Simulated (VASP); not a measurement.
A run of VASP 6.6.1:

INCAR

```
ALGO = Normal ; EDIFF = 1E-6
ENCUT = 520 ; GGA = PS
ISIF = 2 ; ISMEAR = 0
LASPH = True ; LCHARG = False
LREAL = False ; LWAVE = False
NBANDS = 51 ; NELM = 60
PREC = Accurate ; SIGMA = 0.1
```

The input KPOINTS:

```
k-points
0
Gamma
  15 15 4
```

The input POSCAR:

```
Ti2InC
1.0
    3.1962628394      0.0000000000      0.0000000000
   -1.5981314197      2.7680448161      0.0000000000
    0.0000000000      0.0000000000     14.5916827322
Ti In C
4 2 2
Direct
    0.6666666667      0.3333333333      0.5754280104
    0.6666666667      0.3333333333      0.9245719896
    0.3333333333      0.6666666667      0.0754280104
    0.3333333333      0.6666666667      0.4245719896
    0.6666666667      0.3333333333      0.2500000000
    0.3333333333      0.6666666667      0.7500000000
    0.0000000000      0.0000000000      0.5000000000
    0.0000000000      0.0000000000      0.0000000000
```

Potentials or basis: VASP PAW PBE potentials, release 64 (Ti_sv, In_d, C).

Launch:

```sh
$ cat potpaw_PBE.64/Ti_sv/POTCAR potpaw_PBE.64/In_d/POTCAR potpaw_PBE.64/C/POTCAR > POTCAR
$ mpirun -np 1 vasp_std > vasp.out
```

Hardware: 1 thread of Intel Xeon 8481C (shared host).

How long does it take, and how much memory?

Wall time 8.6 min on 1 thread of Intel Xeon 8481C, with other jobs on the host, peak memory 0.55 GiB. Counts: scf iterations 16, k points 81.
